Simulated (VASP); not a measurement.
# HgS (Cinnabar) (P3_221) in VASP: relaxation of shape and atoms at fixed volume with PBE+D3(BJ)

Aim: the relaxation of shape and atoms at fixed volume of HgS (Cinnabar) with PBE+D3(BJ).

Program: VASP 6.6.1. These are calculated values, not measurements. Logs are shortened: lines on timing, memory, paths and dates and some standing lists are left out, and cuts for length are marked.

### Step 1. The cell of the first run

It takes space group P3_221 (No. 154, trigonal). Conventional cell: a = 4.256 Å, b = 4.256 Å, c = 9.636 Å, α = 90.00°, β = 90.00°, γ = 120.00°. Within 3.2 Å of Hg (site symmetry 2) lie 4 S at 2.42 to 3.18 Å. S (site symmetry 2) has 4 Hg at 2.42 to 3.18 Å within 3.2 Å.

### Step 2. Relaxation of shape and atoms at fixed volume, PBE+D3(BJ) (volume scaled by 1.06)

INCAR

```
SYSTEM = HgS
ALGO = Normal
EDIFF = 1E-7
EDIFFG = -0.01
ENCUT = 500
GGA = PE
GGA_COMPAT = .False.
IBRION = 2
ISIF = 4
ISMEAR = 0
IVDW = 12
LASPH = .True.
LCHARG = .False.
LREAL = .False.
LWAVE = .False.
NELM = 120
NELMIN = 4
NSW = 50
PREC = Accurate
SIGMA = 0.02
```

KPOINTS

```
k-points
0
Gamma
  9 9 4
  0 0 0
```

POSCAR

```
HgS
1.0
    4.2560519883      0.0000000000      0.0000000000
   -2.1280259941      3.6858491417      0.0000000000
    0.0000000000      0.0000000000      9.6360705265
Hg S
3 3
Direct
    0.7243169963      0.0000000000      0.6666666667
    0.0000000000      0.7243169963      0.3333333333
    0.2756830037      0.2756830037      0.0000000000
    0.4890935193      0.0000000000      0.1666666667
    0.0000000000      0.4890935193      0.8333333333
    0.5109064807      0.5109064807      0.5000000000
```

Potentials or basis: VASP PAW PBE potentials, release 64 (Hg, S).

On the command line:

```sh
$ cat potpaw_PBE.64/Hg/POTCAR potpaw_PBE.64/S/POTCAR > POTCAR
$ mpirun -np 1 vasp_std > vasp.out
```

OUTCAR:

```text
SYSTEM = HgS
   EDIFF = 1E-7
   EDIFFG = -0.01
   ENCUT = 500
   GGA = PE
   IBRION = 2
   ISIF = 4
   ISMEAR = 0
   IVDW = 12
   LASPH = .True.
   LREAL = .False.
   NELM = 120
   NELMIN = 4
   NSW = 50
   PREC = Accurate
 IVDW          = 12

 ion  position               nearest neighbor table
   1  0.724  0.000  0.667-   5 2.42   6 2.42   5 3.18   6 3.18   3 3.80   2 3.80
   2  0.000  0.724  0.333-   4 2.42   6 2.42   4 3.18   6 3.18   3 3.80   1 3.80
   3  0.276  0.276  0.000-   4 2.42   5 2.42   4 3.18   5 3.18   2 3.80   1 3.80
   4  0.489  0.000  0.167-   2 2.42   3 2.42   2 3.18   3 3.18
   5  0.000  0.489  0.833-   1 2.42   3 2.42   1 3.18   3 3.18
   6  0.511  0.511  0.500-   1 2.42   2 2.42   1 3.18   2 3.18

  LATTYP: Found a hexagonal cell.
 ALAT       =     4.2560519883
 C/A-ratio  =     2.2640866589

  Lattice vectors:

 A1 = (   4.2560519883,   0.0000000000,   0.0000000000)
 A2 = (  -2.1280259941,   3.6858491417,   0.0000000000)
 A3 = (   0.0000000000,   0.0000000000,   9.6360705265)

Analysis of symmetry for initial positions (statically):
=====================================================================
 Subroutine PRICEL returns:
 Original cell was already a primitive cell.

 Routine SETGRP: Setting up the symmetry group for a
 hexagonal supercell.

 Subroutine GETGRP returns: Found  6 space group operations
 (whereof  2 operations were pure point group operations)
 out of a pool of 24 trial point group operations.

The static configuration has the point symmetry C_2 .
 The point group associated with its full space group is D_3 .

Analysis of symmetry for dynamics (positions and initial velocities):
=====================================================================
 Subroutine PRICEL returns:
 Original cell was already a primitive cell.

 Routine SETGRP: Setting up the symmetry group for a
 hexagonal supercell.

 Subroutine GETGRP returns: Found  6 space group operations
 (whereof  2 operations were pure point group operations)
 out of a pool of 24 trial point group operations.

The dynamic configuration has the point symmetry C_2 .
 The point group associated with its full space group is D_3 .

 Subroutine INISYM returns: Found  6 space group operations
 (whereof  2 operations are pure point group operations),
 and found     1 'primitive' translations

----------------------------------------------------------------------------------------

                                     Primitive cell

  volume of cell :     151.1626

  direct lattice vectors                    reciprocal lattice vectors
     4.256051988  0.000000000  0.000000000     0.234959536  0.135653951  0.000000000
    -2.128025994  3.685849142  0.000000000     0.000000000  0.271307903  0.000000000
     0.000000000  0.000000000  9.636070526     0.000000000  0.000000000  0.103776741

  length of vectors
[... 80 lines left out ...]
 SYSTEM =  HgS
   PREC   = accura    normal or accurate (medium, high low for compatibility)
   ISTART =      0    job   : 0-new  1-cont  2-samecut
   ICHARG =      2    charge: 1-file 2-atom 10-const
   ISPIN  =      1    spin polarized calculation?
   LNONCOLLINEAR =      F non collinear calculations
   LSORBIT =      F    spin-orbit coupling
   LASPH  =      T    aspherical Exc in radial PAW
   ENCUT  =  500.0 eV  36.75 Ry    6.06 a.u.   7.76  7.76 17.57*2*pi/ulx,y,z
   NELM   =    120;   NELMIN=  4; NELMDL= -5     # of ELM steps
   EDIFF  = 0.1E-06   stopping-criterion for ELM
   LREAL  =      F    real-space projection
   EDIFFG = -.1E-01   stopping-criterion for IOM
   NSW    =     50    number of steps for IOM
   IBRION =      2    ionic relax: 0-MD 1-quasi-New 2-CG
   NFREE  =      1    steps in history (QN), initial steepest desc. (CG)
   ISIF   =      4    stress and relaxation
   ISYM   =      2    0-nonsym 1-usesym 2-fastsym
   POTIM  = 0.5000    time-step for ionic-motion
   TEBEG  =    0.0;   TEEND  =   0.0 temperature during run
   PSTRESS=    0.0 pullay stress
   NELECT =      54.0000    total number of electrons
   NUPDOWN=      -1.0000    fix difference up-down
   EMIN   =  10.00;   EMAX   =-10.00  energy-range for DOS
   EFERMI =   0.00;   METHOD = LEGACY
   ISMEAR =     0;   SIGMA  =   0.02  broadening in eV -4-tet -1-fermi 0-gaus
   EFERMI_NEDOS =   21; number of points for ismear=-14 and -15
   IALGO  =     38    algorithm
   IMIX   =      4    mixing-type and parameters
     AMIX     =   0.40;   BMIX     =  1.00
     AMIX_MAG =   1.60;   BMIX_MAG =  1.00
  volume/ion in A,a.u.               =      25.19       170.02
  Fermi-wavevector in a.u.,A,eV,Ry     =   1.161604  2.195112 18.358652  1.349323
  Thomas-Fermi vector in A             =   2.298174
   LORBIT       =      0    0 simple, 1 ext, 2 COOP (PROOUT), +10 PAW based schemes
   GGA     = PE    functional components
   LHFCALC =     F    Hartree Fock is set to
   AEXX    =    0.0000 exact exchange contribution
   IVDW    =    12    specifies the selected vdW correction
   LEPSILON=     F    determine dielectric tensor
   LRPA    =     F    only Hartree local field effects (RPA)
 conjugate gradient relaxation of ions
 non-spin polarized calculation
 Gauss-broadening in eV      SIGMA  =   0.02
  energy-cutoff  :      500.00
  volume of cell :      151.16
 maximum number of plane-waves:      3869
 NGX is ok and might be reduce to    32
   NGX = 15   NGY = 15   NGZ = 35

--------------------------------------- Ionic step        1  -------------------------------------------

 number of electron      54.0000001 magnetization

 Free energy of the ion-electron system (eV)
  ---------------------------------------------------
  ext. energy  EPLUGINS =         0.00000000
  ---------------------------------------------------
  free energy    TOTEN  =       -13.61283401 eV

  energy without entropy =      -13.61283401  energy(sigma->0) =      -13.61283401

------------------------ aborting loop because EDIFF is reached ----------------------------------------

 Edisp (eV)   -1.94103

 E8    (eV) :    -0.8099
[... 343 lines left out ...]
--------------------------------------- Ionic step        9  -------------------------------------------

 number of electron      54.0000006 magnetization

 Free energy of the ion-electron system (eV)
  ---------------------------------------------------
  ext. energy  EPLUGINS =         0.00000000
  ---------------------------------------------------
  free energy    TOTEN  =       -13.62089782 eV

  energy without entropy =      -13.62089782  energy(sigma->0) =      -13.62089782

 E-fermi :   1.8135     XC(G=0):  -9.4277

 val. band max:        1.6713757441   @ k =   0.0000   0.1111   0.2500
 cond. band min:       3.1073613319   @ k =   0.0000   0.0000   0.0000
 fundamental gap:      1.4359855879
 Fermi energy:         1.8134705742

 k-point     1 :       0.0000    0.0000    0.0000
  band No.  band energies     occupation
      1     -11.2494      2.00000
      2     -10.3631      2.00000
      3     -10.3631      2.00000
      4      -5.3168      2.00000
      5      -5.3168      2.00000
      6      -4.8785      2.00000
[... 829 lines left out ...]
     31       6.0344      0.00000
     32       7.0489      0.00000

 [... further k-points ...]

------------------------ aborting loop because EDIFF is reached ----------------------------------------

 Edisp (eV)   -1.94018

 E8    (eV) :    -0.8094
[... 29 lines left out ...]
  FREE ENERGIE OF THE ION-ELECTRON SYSTEM (eV)
  ---------------------------------------------------
  free  energy   TOTEN  =       -15.5610740533 eV

  energy  without entropy=      -15.5610740533  energy(sigma->0) =      -15.56107405

 reached required accuracy - stopping structural energy minimisation
```

OSZICAR:

```text
N       E                     dE             d eps       ncg     rms          rms(c)
DAV:   1     0.385625832188E+03    0.38563E+03   -0.25185E+04  2752   0.149E+03
DAV:   2     0.862995327592E+01   -0.37700E+03   -0.36724E+03  3072   0.353E+02
DAV:   3    -0.149962077739E+02   -0.23626E+02   -0.23496E+02  3344   0.857E+01
[... 78 lines left out ...]
DAV:   3    -0.136209108305E+02    0.27877E-03   -0.34125E-04  3240   0.139E-01    0.346E-02
DAV:   4    -0.136208973290E+02    0.13502E-04   -0.53579E-05  3296   0.520E-02    0.229E-02
DAV:   5    -0.136208976926E+02   -0.36358E-06   -0.23317E-06  3184   0.918E-03    0.599E-03
DAV:   6    -0.136208978305E+02   -0.13791E-06   -0.40646E-07  3248   0.429E-03    0.244E-03
DAV:   7    -0.136208978229E+02    0.75916E-08   -0.25432E-08  1688   0.121E-03
   9 F= -.15561074E+02 E0= -.15561074E+02  d E =-.226706E-03
```

CONTCAR:

```text
HgS
   1.00000000000000
     4.2672612690061014   -0.0000000000096627    0.0000000000000000
    -2.1336306344612872    3.6955566635528285   -0.0000000000000000
    -0.0000000000000000    0.0000000000000000    9.5855127812344350
  Hg              S
     3     3
Direct
     0.7300988952461227    0.0000000000000017    0.6666666667000030
     0.0000000000000010    0.7300988952461213    0.3333333332999970
     0.2699011047538762    0.2699011047538770    1.0000000000000000
     0.4833003265703080    0.9999999999999984    0.1666666667000030
     0.9999999999999991    0.4833003265703094    0.8333333332999970
     0.5166996734296930    0.5166996734296924    0.5000000000000000

  0.00000000E+00  0.00000000E+00  0.00000000E+00
  0.00000000E+00  0.00000000E+00  0.00000000E+00
  0.00000000E+00  0.00000000E+00  0.00000000E+00
  0.00000000E+00  0.00000000E+00  0.00000000E+00
  0.00000000E+00  0.00000000E+00  0.00000000E+00
  0.00000000E+00  0.00000000E+00  0.00000000E+00
```

It took 6.5 min on 1 thread of Intel Xeon Platinum 8559C (Emerald Rapids), shared host; peak memory 0.35 GiB.

Results:

```yaml
Free_energy: -15.5611 eV
Energy_gained_by_relaxing: 1.2 meV/atom
Ionic_steps: 9
Pressure_after_relaxing: -1.0 GPa
Largest_force_after_relaxing: 0.005 eV/Å
Band_gap_on_the_k_mesh: 1.44 eV, indirect (least direct gap 1.46 eV)
Dispersion_energy_per_atom: -0.323 eV
```

Forces in eV/Å, atoms in the order of the input:
```
Hg   0.002  0.000  0.000
Hg  -0.001  0.002  0.000
Hg  -0.001 -0.002  0.000
S   -0.005  0.000  0.000
S    0.002 -0.004  0.000
S    0.002  0.004  0.000
```

The path:
```
step  energy change (eV)  largest force (eV/Å)  pressure (GPa)  volume (Å³)
   1              0.0000                0.1541           -1.80       151.16
   2             -0.0033                0.1002           -1.59       151.16
   3             -0.0058                0.0359           -1.23       151.16
   4             -0.0058                0.0377           -1.19       151.16
   5             -0.0061                0.0334           -1.17       151.16
   6             -0.0067                0.0210           -1.11       151.16
   7             -0.0069                0.0099           -1.01       151.16
   8             -0.0070                0.0070           -1.04       151.16
   9             -0.0072                0.0050           -1.04       151.16
```

Final structure:
```
Hg S
1.0
     4.26726    0.00000    0.00000
    -2.13363    3.69556    0.00000
     0.00000    0.00000    9.58551
Hg S
3 3
Direct
  0.73010 0.00000 0.66667
  0.00000 0.73010 0.33333
  0.26990 0.26990 0.00000
  0.48330 0.00000 0.16667
  0.00000 0.48330 0.83333
  0.51670 0.51670 0.50000
```

Levels at points of the mesh, in eV from the valence-band top:
| k point | band 23 | band 24 | band 25 | band 26 | band 27 | band 28 | band 29 | band 30 | band 31 | band 32 |
| --- | --- | --- | --- | --- | --- | --- | --- | --- | --- | --- |
| (0.00, 0.00, 0.00) | -1.31 | -1.31 | -0.24 | -0.02 | -0.02 | 1.44 | 3.32 | 3.32 | 4.79 | 4.79 |
| (0.00, 0.00, 0.50) | -1.21 | -1.21 | -0.06 | -0.03 | -0.03 | 2.28 | 2.28 | 3.13 | 4.54 | 5.88 |

Caveat: the cell differs from its parent crystal (volume scaled by 1.06); spin-orbit coupling is left out, which moves the levels of the heavy elements.
